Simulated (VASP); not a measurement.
# Ta: single point with r2SCAN

The system is Ta.

```xyz
1
Lattice="-1.3795 1.3795 2.4115 1.3795 -1.3795 2.4115 1.3795 1.3795 -2.4115" Properties=species:S:1:pos:R:3 pbc="T T T"
Ta    0.0000    0.0000    0.0000
```

```json
{"Program": "VASP 6.6.1", "Task": "single point", "Functional": "r2SCAN", "Potentials or basis": "VASP PAW PBE potentials, release 64 (Ta_pv)", "Cutoff": "550 eV", "k mesh": "8 × 8 × 8", "Occupations": "gaussian, width 0.1 eV", "Spin": "no spin polarisation", "Dipole correction": "no", "Further INCAR settings": "ALGO = Normal; EDIFF = 1e-06; NBANDS = 12"}
```

```
Pressure               : 0.6 GPa
Band gap on the k mesh : zero (an odd number of electrons rules out a gap without spin polarisation)
```

Stress tensor (GPa, compression positive):
```
0.57 0.00 0.00
0.00 0.57 0.00
0.00 0.00 0.75
```

Levels at points of the mesh, in eV from the Fermi level:
```tsv
k point	band 2	band 3	band 4	band 5	band 6	band 7	band 8	band 9
(0.00, 0.00, 0.00)	-34.39	-34.39	-8.42	-1.17	1.36	2.16	2.16	6.12
(0.50, 0.00, 0.00)	-34.81	-34.38	-4.64	-0.88	0.94	2.19	5.92	6.61
(0.50, 0.50, 0.00)	-35.32	-34.79	-4.41	-3.17	4.71	5.06	5.43	8.87
(0.50, 0.50, 0.50)	-34.58	-34.58	-4.79	-3.25	0.77	6.94	6.94	7.11
```

Wall time 28 s on 1 thread of Intel Xeon 8481C (shared host), peak memory 0.15 GiB.

Caveat: the PAW data sets were made with another functional, which shifts forces and pressure a little; spin-orbit coupling is left out, which moves the levels of the heavy elements.
